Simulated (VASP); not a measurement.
BaTiO3:

```
CELL_PARAMETERS angstrom
3.99050 0.00000 0.00000
0.00000 3.99050 0.00000
0.00000 0.00000 4.04120
ATOMIC_POSITIONS crystal
Ba 0.00000 0.00000 0.00000
Ti 0.50000 0.50000 0.50000
O 0.50000 0.50000 0.00000
O 0.00000 0.50000 0.50000
O 0.50000 0.00000 0.50000
```

- Program: VASP 6.6.1
- Task: relaxation of cell and atoms
- Functional: PBEsol
- Potentials or basis: VASP PAW PBE potentials, release 64 (Ba_sv, Ti_sv, O)
- Cutoff: 600 eV
- k mesh: 4 × 4 × 4
- Occupations: gaussian, width 0.02 eV
- Spin: no spin polarisation

At the start: pressure -3.0 GPa; volume 12.87 Å³/atom.

Q: Where does the relaxation end?

A: Over 10 steps the energy falls by 3.0 meV/atom and the volume is 12.64 Å³/atom (-1.8 %); space group Pm-3m (No. 221, to 0.1 Å) before and after.

Step by step:
| step | energy change (eV) | largest force (eV/Å) | pressure (GPa) | volume (Å³) |
| --- | --- | --- | --- | --- |
| 1 | 0.0000 | 0.0000 | -3.03 | 64.35 |
| 2 | -0.0038 | 0.0000 | 3.26 | 62.11 |
| 3 | -0.0135 | 0.0000 | 0.26 | 63.12 |
| 4 | -0.0151 | 0.0000 | 0.08 | 63.18 |
| 5 | -0.0152 | 0.0000 | 0.02 | 63.20 |
| 6 | -0.0152 | 0.0000 | 0.03 | 63.20 |
| 7 | -0.0152 | 0.0000 | -0.01 | 63.22 |
| 8 | -0.0152 | 0.0000 | -0.01 | 63.21 |
| 9 | -0.0152 | 0.0000 | 0.00 | 63.21 |
| 10 | -0.0152 | 0.0000 | 0.01 | 63.20 |

Final structure:
```
CELL_PARAMETERS angstrom
3.98317 0.00000 0.00000
0.00000 3.98317 0.00000
0.00000 0.00000 3.98362
ATOMIC_POSITIONS crystal
Ba 0.00000 0.00000 0.00000
Ti 0.50000 0.50000 0.50000
O 0.50000 0.50000 0.00000
O 0.00000 0.50000 0.50000
O 0.50000 0.00000 0.50000
```

Caveat: the PAW data sets were made with another functional, which shifts forces and pressure a little.

Run time: the PBEsol cell relaxation behind this (5 atoms in its input) took 2.3 min of wall time on one MPI rank of Intel Xeon 8481C. Launch command: `mpirun -np 1 vasp_std > vasp.out`. The host was shared with other jobs, which can slow a run.
